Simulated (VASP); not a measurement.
# BaS in VASP: notebook

Aim: see how the results for BaS move with the level of theory and the settings. Levels: r2SCAN, HSE06. Tasks: single point.

All numbers are computed with VASP 6.6.1; they aren't measurements. Logs are shortened: lines on timing, memory, paths and dates and some standing lists are left out, and cuts for length are marked.

## (1) The cell of the first run

It takes space group P4/mmm (No. 123, tetragonal). Conventional cell: a = 3.834 Å, b = 3.834 Å, c = 3.986 Å, α = 90.00°, β = 90.00°, γ = 90.00°. Ba (site symmetry 4/mmm) has 8 S at 3.36 Å and 6 Ba at 3.83 to 3.99 Å within 4.4 Å. S (site symmetry 4/mmm) has 8 Ba at 3.36 Å and 6 S at 3.83 to 3.99 Å within 4.4 Å.

## (2) Single point, r2SCAN (uniaxial x strain +4.0%)

POSCAR reads:

```
BaS
1.0
    3.9863418447      0.0000000000      0.0000000000
    0.0000000000      3.8337582657      0.0000000000
    0.0000000000      0.0000000000      3.8337582657
Ba S
1 1
Direct
    0.0000000000      0.0000000000      0.0000000000
    0.5000000000      0.5000000000      0.5000000000
```

INCAR.step1 reads:

```
SYSTEM = BaS
  ALGO = Normal
  EDIFF = 1E-4
  ENCUT = 520
  GGA = PE
  ISMEAR = 0
  LASPH = .TRUE.
  LCHARG = .FALSE.
  LREAL = .FALSE.
  LWAVE = .TRUE.
  NBANDS = 15
  NELM = 80
  PREC = Accurate
  SIGMA = 0.01
```

INCAR.step2 reads:

```
SYSTEM = BaS
  ALGO = Normal
  EDIFF = 1E-6
  ENCUT = 520
  ISIF = 2
  ISMEAR = 0
  ISTART = 1
  LASPH = .TRUE.
  LCHARG = .TRUE.
  LELF = .TRUE.
  LMIXTAU = .TRUE.
  LREAL = .FALSE.
  LVHAR = .TRUE.
  LWAVE = .FALSE.
  METAGGA = R2SCAN
  NBANDS = 15
  NELM = 80
  PREC = Accurate
  SIGMA = 0.01
```

KPOINTS reads:

```
k-points
0
G
  6 6 6
  0 0 0
```

Potentials or basis: VASP PAW PBE potentials, release 64 (Ba_sv, S).

Launch:

```
cat potpaw_PBE.64/Ba_sv/POTCAR potpaw_PBE.64/S/POTCAR > POTCAR
cp INCAR.step1 INCAR
mpirun -np 1 vasp_std > vasp.out
cp INCAR.step2 INCAR
mpirun -np 1 vasp_std > vasp.out
```

OUTCAR:

```text
SYSTEM = BaS
   EDIFF = 1E-6
   ENCUT = 520
   ISIF = 2
   ISMEAR = 0
   ISTART = 1
   LASPH = .TRUE.
   LREAL = .FALSE.
   METAGGA = R2SCAN
   NELM = 80
   PREC = Accurate

 ion  position               nearest neighbor table
   1  0.000  0.000  0.000-   2 3.36   2 3.36   2 3.36   2 3.36   2 3.36   2 3.36   2 3.36   2 3.36

   2  0.500  0.500  0.500-   1 3.36   1 3.36   1 3.36   1 3.36   1 3.36   1 3.36   1 3.36   1 3.36

  LATTYP: Found a simple tetragonal cell.
 ALAT       =     3.8337582657
 C/A-ratio  =     1.0398000000

  Lattice vectors:

 A1 = (   0.0000000000,   3.8337582657,   0.0000000000)
 A2 = (   0.0000000000,   0.0000000000,   3.8337582657)
 A3 = (   3.9863418447,   0.0000000000,   0.0000000000)

Analysis of symmetry for initial positions (statically):
=====================================================================
 Subroutine PRICEL returns:
 Original cell was already a primitive cell.

 Routine SETGRP: Setting up the symmetry group for a
 simple tetragonal supercell.

 Subroutine GETGRP returns: Found 16 space group operations
 (whereof 16 operations were pure point group operations)
 out of a pool of 16 trial point group operations.

The static configuration has the point symmetry D_4h.

Analysis of symmetry for dynamics (positions and initial velocities):
=====================================================================
 Subroutine PRICEL returns:
 Original cell was already a primitive cell.

 Routine SETGRP: Setting up the symmetry group for a
 simple tetragonal supercell.

 Subroutine GETGRP returns: Found 16 space group operations
 (whereof 16 operations were pure point group operations)
 out of a pool of 16 trial point group operations.

The dynamic configuration has the point symmetry D_4h.

 Subroutine INISYM returns: Found 16 space group operations
 (whereof 16 operations are pure point group operations),
 and found     1 'primitive' translations

----------------------------------------------------------------------------------------

                                     Primitive cell

  volume of cell :      58.5901

  direct lattice vectors                    reciprocal lattice vectors
     3.986341845  0.000000000  0.000000000     0.250856559  0.000000000  0.000000000
     0.000000000  3.833758266  0.000000000     0.000000000  0.260840651  0.000000000
     0.000000000  0.000000000  3.833758266     0.000000000  0.000000000  0.260840651

  length of vectors
     3.986341845  3.833758266  3.833758266     0.250856559  0.260840651  0.260840651

  position of ions in fractional coordinates (direct lattice)
     0.000000000  0.000000000  0.000000000
     0.500000000  0.500000000  0.500000000

  ion indices of the primitive-cell ions
   primitive index   ion index
                 1           1
                 2           2

----------------------------------------------------------------------------------------

 KPOINTS: k-points

Automatic generation of k-mesh.
 Grid dimensions read from file:
 generate k-points for:    6    6    6

 Generating k-lattice:

  Cartesian coordinates                     Fractional coordinates (reciprocal lattice)
     0.041809427  0.000000000  0.000000000     0.166666667  0.000000000  0.000000000
     0.000000000  0.043473442  0.000000000     0.000000000  0.166666667  0.000000000
     0.000000000  0.000000000  0.043473442     0.000000000  0.000000000  0.166666667

  Length of vectors
     0.041809427  0.043473442  0.043473442

  Shift w.r.t. Gamma in fractional coordinates (k-lattice)
     0.000000000  0.000000000  0.000000000

 Subroutine IBZKPT returns following result:
 ===========================================

 Found     40 irreducible k-points:

 Following reciprocal coordinates:
            Coordinates               Weight
  0.000000  0.000000  0.000000      1.000000
  0.166667  0.000000  0.000000      2.000000
  0.333333  0.000000  0.000000      2.000000
  0.500000  0.000000  0.000000      1.000000
  0.000000  0.166667  0.000000      4.000000
  0.166667  0.166667  0.000000      8.000000
[... 16 lines left out ...]
  0.333333  0.333333  0.166667     16.000000
  0.500000  0.333333  0.166667      8.000000
 [... further k-points ...]
   k-points           NKPTS =     40   k-points in BZ     NKDIM =     40   number of bands    NBANDS=     15
   number of dos      NEDOS =    301   number of ions     NIONS =      2
   total plane-waves  NPLWV =  27000
   dimension x,y,z NGX =    30 NGY =   30 NGZ =   30
   dimension x,y,z NGXF=    60 NGYF=   60 NGZF=   60
   ions per type =               1   1
   NGX,Y,Z   is equivalent  to a cutoff of  12.51, 13.01, 13.01 a.u.
   NGXF,Y,Z  is equivalent  to a cutoff of  25.02, 26.02, 26.02 a.u.
 SYSTEM =  BaS
   PREC   = accura    normal or accurate (medium, high low for compatibility)
   ISTART =      1    job   : 0-new  1-cont  2-samecut
   ICHARG =      0    charge: 1-file 2-atom 10-const
   ISPIN  =      1    spin polarized calculation?
   LNONCOLLINEAR =      F non collinear calculations
   LSORBIT =      F    spin-orbit coupling
   LASPH  =      T    aspherical Exc in radial PAW
   ENCUT  =  520.0 eV  38.22 Ry    6.18 a.u.   7.41  7.13  7.13*2*pi/ulx,y,z
   NELM   =     80;   NELMIN=  2; NELMDL=  0     # of ELM steps
   EDIFF  = 0.1E-05   stopping-criterion for ELM
   LREAL  =      F    real-space projection
   EDIFFG = 0.1E-04   stopping-criterion for IOM
   NSW    =      0    number of steps for IOM
   IBRION =     -1    ionic relax: 0-MD 1-quasi-New 2-CG
   NFREE  =      0    steps in history (QN), initial steepest desc. (CG)
   ISIF   =      2    stress and relaxation
   ISYM   =      2    0-nonsym 1-usesym 2-fastsym
   POTIM  = 0.5000    time-step for ionic-motion
   TEBEG  =    0.0;   TEEND  =   0.0 temperature during run
   PSTRESS=    0.0 pullay stress
   NELECT =      16.0000    total number of electrons
   NUPDOWN=      -1.0000    fix difference up-down
   EMIN   =  10.00;   EMAX   =-10.00  energy-range for DOS
   EFERMI =   0.00;   METHOD = LEGACY
   ISMEAR =     0;   SIGMA  =   0.01  broadening in eV -4-tet -1-fermi 0-gaus
   EFERMI_NEDOS =   21; number of points for ismear=-14 and -15
   IALGO  =     38    algorithm
   IMIX   =      4    mixing-type and parameters
     AMIX     =   0.40;   BMIX     =  1.00
     AMIX_MAG =   1.60;   BMIX_MAG =  1.00
  volume/ion in A,a.u.               =      29.30       197.69
  Fermi-wavevector in a.u.,A,eV,Ry     =   1.062120  2.007115 15.348711  1.128098
  Thomas-Fermi vector in A             =   2.197560
   LORBIT       =      0    0 simple, 1 ext, 2 COOP (PROOUT), +10 PAW based schemes
   METAGGA = R2SCAN    functional components
   LHFCALC =     F    Hartree Fock is set to
   AEXX    =    0.0000 exact exchange contribution
   IVDW    =     0    specifies the selected vdW correction
   LEPSILON=     F    determine dielectric tensor
   LRPA    =     F    only Hartree local field effects (RPA)
 non-spin polarized calculation
 Gauss-broadening in eV      SIGMA  =   0.01
  energy-cutoff  :      520.00
  volume of cell :       58.59
 maximum number of plane-waves:      1592
 NGX is ok and might be reduce to    30

 number of electron      15.9999998 magnetization

 Free energy of the ion-electron system (eV)
  ---------------------------------------------------
  ext. energy  EPLUGINS =         0.00000000
  ---------------------------------------------------
  free energy    TOTEN  =       -38.78146257 eV

  energy without entropy =      -38.78146257  energy(sigma->0) =      -38.78146257

 E-fermi :   2.8549     XC(G=0):  -9.6866

 val. band max:        2.7156530978   @ k =   0.5000   0.5000   0.0000
 cond. band min:       4.4490384433   @ k =   0.0000   0.0000   0.0000
 fundamental gap:      1.7333853455
 Fermi energy:         2.8548932038

 k-point     1 :       0.0000    0.0000    0.0000
  band No.  band energies     occupation
      1     -25.4586      2.00000
      2      -9.9063      2.00000
      3      -9.8373      2.00000
      4      -9.8373      2.00000
      5      -8.8222      2.00000
      6       2.3078      2.00000
      7       2.5882      2.00000
      8       2.5882      2.00000
      9       4.4490      0.00000
     10       4.4741      0.00000
     11       6.9888      0.00000
     12       9.4042      0.00000
     13       9.4042      0.00000
     14       9.7234      0.00000
     15      13.7240      0.00000

 k-point     2 :       0.1667    0.0000    0.0000
  band No.  band energies     occupation
      1     -25.4437      2.00000
      2     -10.3365      2.00000
      3      -9.8163      2.00000
      4      -9.8163      2.00000
      5      -8.4213      2.00000
      6       1.4382      2.00000
      7       2.4449      2.00000
      8       2.4449      2.00000
      9       4.6434      0.00000
     10       5.3746      0.00000
     11       7.8532      0.00000
     12       9.5160      0.00000
     13       9.5160      0.00000
     14       9.8563      0.00000
     15      12.2664      0.00000

 k-point     3 :       0.3333    0.0000    0.0000
  band No.  band energies     occupation
      1     -25.4136      2.00000
      2     -10.8900      2.00000
      3      -9.7736      2.00000
      4      -9.7736      2.00000
      5      -7.8999      2.00000
      6       0.2810      2.00000
      7       2.1661      2.00000
      8       2.1661      2.00000
      9       5.0544      0.00000
     10       7.2965      0.00000
     11       9.3957      0.00000
     12       9.8849      0.00000
     13       9.8849      0.00000
     14      10.1619      0.00000
     15      10.5202      0.00000
[... 343 lines left out ...]
 k-point    23 :       0.3333    0.3333    0.1667
  band No.  band energies     occupation
      1     -25.3280      2.00000
      2     -10.6062      2.00000
      3     -10.3532      2.00000
      4      -9.9420      2.00000
      5      -8.0988      2.00000
      6       0.7908      2.00000
      7       1.1117      2.00000
      8       1.8778      2.00000
      9       6.4337      0.00000
     10       7.5344      0.00000
     11       7.9327      0.00000
     12       8.8883      0.00000
     13       9.2875      0.00000
     14      11.1474      0.00000
     15      13.5851      0.00000

 k-point    24 :       0.5000    0.3333    0.1667
  band No.  band energies     occupation
      1     -25.3141      2.00000
      2     -10.5918      2.00000
      3     -10.4307      2.00000
      4      -9.9143      2.00000
      5      -8.1818      2.00000
      6       0.7493      2.00000
      7       0.9431      2.00000
      8       1.9686      2.00000
      9       6.2848      0.00000
     10       7.3915      0.00000
     11       7.8196      0.00000
     12       9.0311      0.00000
     13      10.0831      0.00000
     14      12.3921      0.00000
     15      12.7713      0.00000

 [... further k-points ...]

------------------------ aborting loop because EDIFF is reached ----------------------------------------

  FORCE on cell =-STRESS in cart. coord.  units (eV):
  Direction    XX          YY          ZZ          XY          YZ          ZX
  --------------------------------------------------------------------------------------
  -------------------------------------------------------------------------------------
  Total       -1.4194835      0.1835174      0.1835174      0.0000000      0.0000000      0.0000000
  in kB      -38.8165508      5.0183828      5.0183828      0.0000000      0.0000000      0.0000000
  external PRESSURE =      -9.5932617 kB  Pullay stress =       0.0000000 kB

 VOLUME and BASIS-vectors are now :
 -----------------------------------------------------------------------------
  energy-cutoff  :      520.00
  volume of cell :       58.59
      direct lattice vectors                 reciprocal lattice vectors
     3.986341845  0.000000000  0.000000000     0.250856559  0.000000000  0.000000000
     0.000000000  3.833758266  0.000000000     0.000000000  0.260840651  0.000000000
     0.000000000  0.000000000  3.833758266     0.000000000  0.000000000  0.260840651

 POSITION                                       TOTAL-FORCE (eV/Angst)
 -----------------------------------------------------------------------------------
      0.00000      0.00000      0.00000         0.000000      0.000000      0.000000
      1.99317      1.91688      1.91688         0.000000      0.000000      0.000000
 -----------------------------------------------------------------------------------
    total drift:                                0.000000     -0.000000     -0.000000

  FREE ENERGIE OF THE ION-ELECTRON SYSTEM (eV)
  ---------------------------------------------------
  free  energy   TOTEN  =       -38.7814625726 eV

  energy  without entropy=      -38.7814625726  energy(sigma->0) =      -38.78146257
```

Wall time 70 s (1 thread of Intel Xeon Platinum 8488C (Sapphire Rapids), shared host); peak memory 0.19 GiB.

Results:

| Quantity | Value |
| --- | --- |
| Free energy | -38.7815 eV |
| Pressure | -1.0 GPa |
| Band gap on the k mesh | 1.73 eV (least direct gap 1.86 eV) |

Stress tensor (GPa, compression positive):
```
-3.88  0.00  0.00
 0.00  0.50  0.00
 0.00  0.00  0.50
```

Caveat: the cell differs from its parent crystal (uniaxial x strain +4.0%); the structure was generated, so it needn't be the stable form of BaS; the PAW data sets were made with another functional, which shifts forces and pressure a little; spin-orbit coupling is left out, which moves the levels of the heavy elements.

## (3) Single point, HSE06 (strain -3.0%)

POSCAR reads:

```
BaS
1.0
    3.7198956453      0.0000000000      0.0000000000
    0.0000000000      3.7198956453      0.0000000000
    0.0000000000      0.0000000000      3.7198956453
Ba S
1 1
Direct
    0.0000000000      0.0000000000      0.0000000000
    0.5000000000      0.5000000000      0.5000000000
```

INCAR.step1 reads:

```
SYSTEM = BaS
PREC = Accurate
ENCUT = 520
EDIFF = 1E-5
ISMEAR = 0
SIGMA = 0.01
LREAL = .False.
LASPH = .True.
NELM = 100
ALGO = Normal
ISIF = 2
LWAVE = .True.
LCHARG = .False.
NBANDS = 15
GGA = PE
```

INCAR.step2 reads:

```
SYSTEM = BaS
PREC = Accurate
ENCUT = 520
EDIFF = 1E-6
ISMEAR = 0
SIGMA = 0.01
LREAL = .False.
LASPH = .True.
NELM = 100
ALGO = Normal
ISIF = 2
LWAVE = .False.
LCHARG = .False.
GGA = PE
LHFCALC = .True.
HFSCREEN = 0.2079
PRECFOCK = Normal
NBANDS = 15
ISTART = 1
```

KPOINTS reads:

```
Automatic mesh
0
Gamma
  4 4 4
  0 0 0
```

Potentials or basis: VASP PAW PBE potentials, release 64 (Ba_sv, S).

Launch:

```
cat potpaw_PBE.64/Ba_sv/POTCAR potpaw_PBE.64/S/POTCAR > POTCAR
cp INCAR.step1 INCAR
mpirun -np 1 vasp_std > vasp.out
cp INCAR.step2 INCAR
mpirun -np 1 vasp_std > vasp.out
```

Run time: 3.4 min. Hardware: 1 thread of Intel Xeon Platinum 8488C (Sapphire Rapids), shared host; peak memory 0.27 GiB.

It converged, with:

```
Free energy            : -11.0045 eV
Pressure               : 6.0 GPa
Band gap on the k mesh : 2.17 eV (least direct gap 2.23 eV)
```

Levels at points of the mesh, in eV from the valence-band top:
| k point | band 6 | band 7 | band 8 | band 9 | band 10 | band 11 |
| --- | --- | --- | --- | --- | --- | --- |
| (0.00, 0.00, 0.00) | -0.06 | -0.06 | -0.06 | 2.17 | 2.17 | 5.69 |
| (0.50, 0.00, 0.00) | -3.41 | -0.89 | -0.89 | 3.48 | 7.40 | 7.87 |
| (0.50, 0.50, 0.00) | -1.52 | -1.52 | 0.00 | 3.20 | 4.53 | 5.44 |
| (0.50, 0.50, 0.50) | -3.42 | -3.42 | -3.42 | 9.37 | 9.37 | 9.37 |

Caveat: the k points lie up to 0.42 Å⁻¹ apart; the cell differs from its parent crystal (strain -3.0%); the structure was generated, so it needn't be the stable form of BaS; the PAW data sets were made with another functional, which shifts forces and pressure a little; spin-orbit coupling is left out, which moves the levels of the heavy elements. A k mesh can miss the band edges.

## (4) Single point, HSE06 (uniaxial x strain +4.0%)

POSCAR reads:

```
BaS
1.0
    3.9863418447      0.0000000000      0.0000000000
    0.0000000000      3.8337582657      0.0000000000
    0.0000000000      0.0000000000      3.8337582657
Ba S
1 1
Direct
    0.0000000000      0.0000000000      0.0000000000
    0.5000000000      0.5000000000      0.5000000000
```

INCAR.step1 reads:

```
SYSTEM = BaS
PREC = Accurate ; ENCUT = 520
EDIFF = 1E-5 ; ISMEAR = 0
SIGMA = 0.01 ; LREAL = .False.
LASPH = .True. ; NELM = 80
ALGO = Normal ; ISIF = 2
LWAVE = .True. ; LCHARG = .False.
GGA = PE ; NBANDS = 15
```

INCAR.step2 reads:

```
SYSTEM = BaS
PREC = Accurate ; ENCUT = 520
EDIFF = 1E-7 ; ISMEAR = 0
SIGMA = 0.01 ; LREAL = .False.
LASPH = .True. ; NELM = 80
ALGO = Normal ; ISIF = 2
LWAVE = .False. ; LCHARG = .False.
GGA = PE ; LHFCALC = .True.
HFSCREEN = 0.2079 ; PRECFOCK = Normal
ISTART = 1 ; NBANDS = 15
```

KPOINTS reads:

```
regular mesh
0
Gamma
  4 4 4
  0 0 0
```

Launch:

```
cat potpaw_PBE.64/Ba_sv/POTCAR potpaw_PBE.64/S/POTCAR > POTCAR
cp INCAR.step1 INCAR
mpirun -np 1 vasp_std > vasp.out
cp INCAR.step2 INCAR
mpirun -np 1 vasp_std > vasp.out
```

Run time: 7 min. Hardware: 1 thread of Intel Xeon Platinum 8488C (Sapphire Rapids), shared host; peak memory 0.28 GiB.

Results (log left out):

| Quantity | Value |
| --- | --- |
| Free energy | -11.0699 eV |
| Pressure | -1.3 GPa |
| Band gap on the k mesh | 2.25 eV (least direct gap 2.40 eV) |

Stress tensor (GPa, compression positive):
```
-4.35  0.00  0.00
 0.00  0.16  0.00
 0.00  0.00  0.16
```

Levels at points of the mesh, in eV from the valence-band top:
| k point | band 4 | band 5 | band 6 | band 7 | band 8 | band 9 | band 10 | band 11 | band 12 | band 13 |
| --- | --- | --- | --- | --- | --- | --- | --- | --- | --- | --- |
| (0.00, 0.00, 0.00) | -12.91 | -12.22 | -0.42 | -0.15 | -0.15 | 2.25 | 2.30 | 4.46 | 7.36 | 7.36 |
| (0.50, 0.00, 0.00) | -12.82 | -10.89 | -3.15 | -0.73 | -0.73 | 3.23 | 6.62 | 7.49 | 7.90 | 8.16 |
| (0.00, 0.50, 0.00) | -12.78 | -10.94 | -3.14 | -1.07 | -0.66 | 3.43 | 7.10 | 7.29 | 7.75 | 7.83 |
| (0.50, 0.50, 0.00) | -12.72 | -11.79 | -1.66 | -1.55 | 0.00 | 2.94 | 4.30 | 5.21 | 5.48 | 9.55 |
| (0.00, 0.50, 0.50) | -12.75 | -11.72 | -1.63 | -1.63 | -0.27 | 3.15 | 3.78 | 4.92 | 4.92 | 10.03 |
| (0.50, 0.50, 0.50) | -13.38 | -11.38 | -2.96 | -2.95 | -2.95 | 7.96 | 8.29 | 8.31 | 8.31 | 8.59 |

Caveat: the cell differs from its parent crystal (uniaxial x strain +4.0%); the structure was generated, so it needn't be the stable form of BaS; the PAW data sets were made with another functional, which shifts forces and pressure a little; spin-orbit coupling is left out, which moves the levels of the heavy elements. A k mesh can miss the band edges.

## (5) Summary

```csv
level,cell,k mesh,grid for exact exchange (PRECFOCK),share of exact exchange,screening parameter,gap on the mesh (eV),pressure (GPa)
r2SCAN,"a = 3.986, b = 3.834, c = 3.834 Å, 2 atoms",6 × 6 × 6,-,-,-,1.73,-1.0
HSE06,"a = 3.720 Å, 2 atoms",4 × 4 × 4,Normal,0.25,0.2079 1/Å,2.17,6.0
HSE06,"a = 3.986, b = 3.834, c = 3.834 Å, 2 atoms",4 × 4 × 4,Normal,0.25,0.2079 1/Å,2.25,-1.3
```

Alike in all rows: task single point; potentials or basis VASP PAW PBE potentials, release 64 (Ba_sv, S); no spin polarisation; cutoff (eV) 520; smearing gaussian 0.01 eV.

Caveats: some runs use coarse meshes; the structure was generated, so it needn't be the stable form of BaS; the PAW data sets were made with another functional, which shifts forces and pressure a little; spin-orbit coupling is left out, which moves the levels of the heavy elements.

Total energies depend on the potentials used, so only differences within one code and one set of settings carry meaning.
